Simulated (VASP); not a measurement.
# NbAl4Ga2 (P-6m2) in VASP: single point with PBE

Aim: the single point of NbAl4Ga2 with PBE.

Everything below comes from runs of VASP 6.6.1. Logs are shortened: lines on timing, memory, paths and dates and some standing lists are left out, and cuts for length are marked.

### Step 1. The cell of the first run

The structure is hexagonal, space group P-6m2 (No. 187). The conventional cell has a = 3.979 Å, b = 3.979 Å, c = 10.757 Å, α = 90.00°, β = 90.00°, γ = 120.00°. Al (site symmetry 3m) has 3 Al at 2.64 Å and 3 Ga at 2.66 Å and 1 Nb at 2.78 Å within 3.5 Å. Al (site symmetry 3m) has 4 Al at 2.64 to 2.96 Å and 3 Nb at 2.73 Å and 3 Ga at 3.50 Å within 3.6 Å. Nb (site symmetry -6m2) has 8 Al at 2.73 to 2.78 Å within 3.6 Å. Ga (site symmetry 3m) has 1 Ga at 2.51 Å and 3 Al at 2.66 Å within 3.3 Å.

The cell was generated, and may not be a known phase.

### Step 2. Single point, PBE

Input file INCAR:

```
SYSTEM = NbAl4Ga2
  PREC = Accurate
  ENCUT = 500
  EDIFF = 1E-6
  ISMEAR = 0
  SIGMA = 0.2
  LREAL = .FALSE.
  LASPH = .TRUE.
  NELM = 120
  ALGO = Normal
  ISIF = 2
  LWAVE = .FALSE.
  LCHARG = .FALSE.
  GGA = PE
  NBANDS = 34
  GGA_COMPAT = .FALSE.
```

Input file KPOINTS:

```
regular mesh
0
G
  5 5 2
  0 0 0
```

Input file POSCAR:

```
NbAl4Ga2
1.0
    3.9786358430      0.0000000000      0.0000000000
   -1.9893179215      3.4455997124      0.0000000000
    0.0000000000      0.0000000000     10.7570593263
Al Nb Ga
4 1 2
Direct
    0.0000000000      0.0000000000      0.2583526973
    0.0000000000      0.0000000000      0.7416473027
    0.6666666667      0.3333333333      0.1374165678
    0.6666666667      0.3333333333      0.8625834322
    0.0000000000      0.0000000000      0.0000000000
    0.3333333333      0.6666666667      0.6167638694
    0.3333333333      0.6666666667      0.3832361306
```

Potentials or basis: VASP PAW PBE potentials, release 64 (Al, Nb_sv, Ga_d).

Run with:

```
> cat potpaw_PBE.64/Al/POTCAR potpaw_PBE.64/Nb_sv/POTCAR potpaw_PBE.64/Ga_d/POTCAR > POTCAR
> mpirun -np 1 vasp_std > vasp.out
```

OUTCAR:

```text
SYSTEM = NbAl4Ga2
   PREC = Accurate
   ENCUT = 500
   EDIFF = 1E-6
   ISMEAR = 0
   LREAL = .FALSE.
   LASPH = .TRUE.
   NELM = 120
   ISIF = 2
   GGA = PE

 ion  position               nearest neighbor table
   1  0.000  0.000  0.258-   3 2.64   3 2.64   3 2.64   7 2.66   7 2.66   7 2.66   5 2.78
   2  0.000  0.000  0.742-   4 2.64   4 2.64   4 2.64   6 2.66   6 2.66   6 2.66   5 2.78
   3  0.667  0.333  0.137-   1 2.64   1 2.64   1 2.64   5 2.73   5 2.73   5 2.73   4 2.96
   4  0.667  0.333  0.863-   2 2.64   2 2.64   2 2.64   5 2.73   5 2.73   5 2.73   3 2.96
   5  0.000  0.000  0.000-   3 2.73   4 2.73   3 2.73   4 2.73   3 2.73   4 2.73   1 2.78   2 2.78

   6  0.333  0.667  0.617-   7 2.51   2 2.66   2 2.66   2 2.66
   7  0.333  0.667  0.383-   6 2.51   1 2.66   1 2.66   1 2.66

  LATTYP: Found a hexagonal cell.
 ALAT       =     3.9786358430
 C/A-ratio  =     2.7037054284

  Lattice vectors:

 A1 = (   3.9786358430,   0.0000000000,   0.0000000000)
 A2 = (  -1.9893179215,   3.4455997124,   0.0000000000)
 A3 = (   0.0000000000,   0.0000000000,  10.7570593263)

Analysis of symmetry for initial positions (statically):
=====================================================================
 Subroutine PRICEL returns:
 Original cell was already a primitive cell.

 Routine SETGRP: Setting up the symmetry group for a
 hexagonal supercell.

 Subroutine GETGRP returns: Found 12 space group operations
 (whereof 12 operations were pure point group operations)
 out of a pool of 24 trial point group operations.

The static configuration has the point symmetry D_3h.

Analysis of symmetry for dynamics (positions and initial velocities):
=====================================================================
 Subroutine PRICEL returns:
 Original cell was already a primitive cell.

 Routine SETGRP: Setting up the symmetry group for a
 hexagonal supercell.

 Subroutine GETGRP returns: Found 12 space group operations
 (whereof 12 operations were pure point group operations)
 out of a pool of 24 trial point group operations.

The dynamic configuration has the point symmetry D_3h.

 Subroutine INISYM returns: Found 12 space group operations
 (whereof 12 operations are pure point group operations),
 and found     1 'primitive' translations

[... 90 lines left out ...]
   LREAL  =      F    real-space projection
   EDIFFG = 0.1E-04   stopping-criterion for IOM
   NSW    =      0    number of steps for IOM
   IBRION =     -1    ionic relax: 0-MD 1-quasi-New 2-CG
   NFREE  =      0    steps in history (QN), initial steepest desc. (CG)
   ISIF   =      2    stress and relaxation
   ISYM   =      2    0-nonsym 1-usesym 2-fastsym
   POTIM  = 0.5000    time-step for ionic-motion
   TEBEG  =    0.0;   TEEND  =   0.0 temperature during run
   PSTRESS=    0.0 pullay stress
   NELECT =      51.0000    total number of electrons
   NUPDOWN=      -1.0000    fix difference up-down
   EMIN   =  10.00;   EMAX   =-10.00  energy-range for DOS
   EFERMI =   0.00;   METHOD = LEGACY
   ISMEAR =     0;   SIGMA  =   0.20  broadening in eV -4-tet -1-fermi 0-gaus
   EFERMI_NEDOS =   21; number of points for ismear=-14 and -15
   IALGO  =     38    algorithm
   IMIX   =      4    mixing-type and parameters
     AMIX     =   0.40;   BMIX     =  1.00
     AMIX_MAG =   1.60;   BMIX_MAG =  1.00
  volume/ion in A,a.u.               =      21.07       142.16
  Fermi-wavevector in a.u.,A,eV,Ry     =   1.149125  2.171532 17.966341  1.320489
  Thomas-Fermi vector in A             =   2.285797
   LORBIT       =      0    0 simple, 1 ext, 2 COOP (PROOUT), +10 PAW based schemes
   GGA     = PE    functional components
   LHFCALC =     F    Hartree Fock is set to
   AEXX    =    0.0000 exact exchange contribution
   IVDW    =     0    specifies the selected vdW correction
   LEPSILON=     F    determine dielectric tensor
   LRPA    =     F    only Hartree local field effects (RPA)
 non-spin polarized calculation
 Gauss-broadening in eV      SIGMA  =   0.20
  energy-cutoff  :      500.00
  volume of cell :      147.47
 maximum number of plane-waves:      3789
 NGX is ok and might be reduce to    30

 number of electron      50.9999994 magnetization

 Free energy of the ion-electron system (eV)
  ---------------------------------------------------
  ext. energy  EPLUGINS =         0.00000000
  ---------------------------------------------------
  free energy    TOTEN  =       -29.30607051 eV

  energy without entropy =      -29.23041394  energy(sigma->0) =      -29.26824223

 E-fermi :   5.1885     XC(G=0):  -9.7711

 val. band max:        5.1811535799   @ k =   0.2000   0.0000   0.5000
 cond. band min:       5.2727735441   @ k =   0.2000   0.2000   0.0000
 fundamental gap:      0.0916199643
 Fermi energy:         5.1884547714

 k-point     1 :       0.0000    0.0000    0.0000
  band No.  band energies     occupation
      1     -49.2707      2.00000
      2     -25.3760      2.00000
      3     -25.3760      2.00000
      4     -25.3129      2.00000
      5      -9.5584      2.00000
      6      -9.4479      2.00000
[... 359 lines left out ...]
     33       9.6116      0.00000
     34       9.7633      0.00000

------------------------ aborting loop because EDIFF is reached ----------------------------------------

  FORCE on cell =-STRESS in cart. coord.  units (eV):
  Direction    XX          YY          ZZ          XY          YZ          ZX
  --------------------------------------------------------------------------------------
  -------------------------------------------------------------------------------------
  Total        0.0666108      0.0666108      0.6853989      0.0000000      0.0000000      0.0000000
  in kB        0.7237067      0.7237067      7.4466581      0.0000000      0.0000000      0.0000000
  external PRESSURE =       2.9646905 kB  Pullay stress =       0.0000000 kB

 VOLUME and BASIS-vectors are now :
 -----------------------------------------------------------------------------
  energy-cutoff  :      500.00
  volume of cell :      147.47
      direct lattice vectors                 reciprocal lattice vectors
     3.978635843  0.000000000  0.000000000     0.251342430  0.145112619  0.000000000
    -1.989317922  3.445599712  0.000000000     0.000000000  0.290225239  0.000000000
     0.000000000  0.000000000 10.757059326     0.000000000  0.000000000  0.092962209

 POSITION                                       TOTAL-FORCE (eV/Angst)
 -----------------------------------------------------------------------------------
      0.00000      0.00000      2.77912         0.000000      0.000000      0.005199
      0.00000      0.00000      7.97794         0.000000      0.000000     -0.005199
      1.98932      1.14853      1.47820         0.000000      0.000000     -0.071187
      1.98932      1.14853      9.27886         0.000000      0.000000      0.071187
      0.00000      0.00000      0.00000         0.000000      0.000000      0.000000
     -0.00000      2.29707      6.63457        -0.000000     -0.000000     -0.060912
     -0.00000      2.29707      4.12249         0.000000     -0.000000      0.060912
 -----------------------------------------------------------------------------------
    total drift:                                0.000000     -0.000000     -0.000000

  FREE ENERGIE OF THE ION-ELECTRON SYSTEM (eV)
  ---------------------------------------------------
  free  energy   TOTEN  =       -29.3060705135 eV

  energy  without entropy=      -29.2304139410  energy(sigma->0) =      -29.26824223
```

stdout:

```text
POSCAR found type information on POSCAR AlNbGa
 POSCAR found :  3 types and       7 ions
 scaLAPACK will be used
 LDA part: xc-table for (Slater+PW92), standard interpolation
 POSCAR, INCAR and KPOINTS ok, starting setup
 FFT: planning ... GRIDC
 FFT: planning ... GRID_SOFT
 FFT: planning ... GRID
 WAVECAR not read
 entering main loop
```

Wall time 1.8 min (1 thread of Intel Xeon 8481C, shared host); peak memory 0.26 GiB.

Results:

```yaml
Free_energy: -29.3061 eV
Pressure: 0.3 GPa
Largest_force: 0.071 eV/Å
Band_gap_on_the_k_mesh: zero (an odd number of electrons rules out a gap without spin polarisation)
```

Forces on the atoms (eV/Å):
```
Al   0.000  0.000  0.005
Al   0.000  0.000 -0.005
Al   0.000  0.000 -0.071
Al   0.000  0.000  0.071
Nb   0.000  0.000  0.000
Ga   0.000  0.000 -0.061
Ga   0.000  0.000  0.061
```

Caveat: the k points lie up to 0.36 Å⁻¹ apart, too coarse for converged energies and pressures of a metal.

The gap in the log of VASP goes by the Fermi energy; the results here count the filled bands.